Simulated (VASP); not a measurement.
## NbC: single point with PBE

Crystal: NbC.

```
Nb C
1.0
     0.00000    2.23455    2.23455
     2.23455    0.00000    2.23455
     2.23455    2.23455    0.00000
Nb C
1 1
Direct
  0.00000 0.00000 0.00000
  0.50000 0.50000 0.50000
```

```json
{"Program": "VASP 6.6.1", "Task": "single point", "Functional": "PBE", "Potentials or basis": "VASP PAW PBE potentials, release 64 (Nb_sv, C)", "Cutoff": "600 eV", "k mesh": "10 × 10 × 10", "Occupations": "gaussian, width 0.03 eV", "Spin": "no spin polarisation", "Dipole correction": "no", "Further INCAR settings": "ALGO = Normal; EDIFF = 1e-06; NBANDS = 16"}
```

```yaml
Pressure: 2.5 GPa
Band_gap_on_the_k_mesh: zero (an odd number of electrons rules out a gap without spin polarisation)
```

Levels at points of the mesh, in eV from the Fermi level:
```csv
k point,band 7,band 8,band 9,band 10,band 11,band 12
"(0.00, 0.00, 0.00)",-1.16,-1.16,-0.07,-0.07,-0.07,0.50
"(0.50, 0.00, 0.00)",-4.97,-4.97,2.29,2.29,3.72,5.94
"(0.50, 0.50, 0.00)",-3.70,-1.16,-1.16,2.14,3.38,3.38
```

Run time: 24 s on 1 thread of Intel(R) Xeon(R) Platinum 8375C CPU @ 2.90GHz (Ice Lake), with other jobs on the host, peak memory 0.16 GiB.
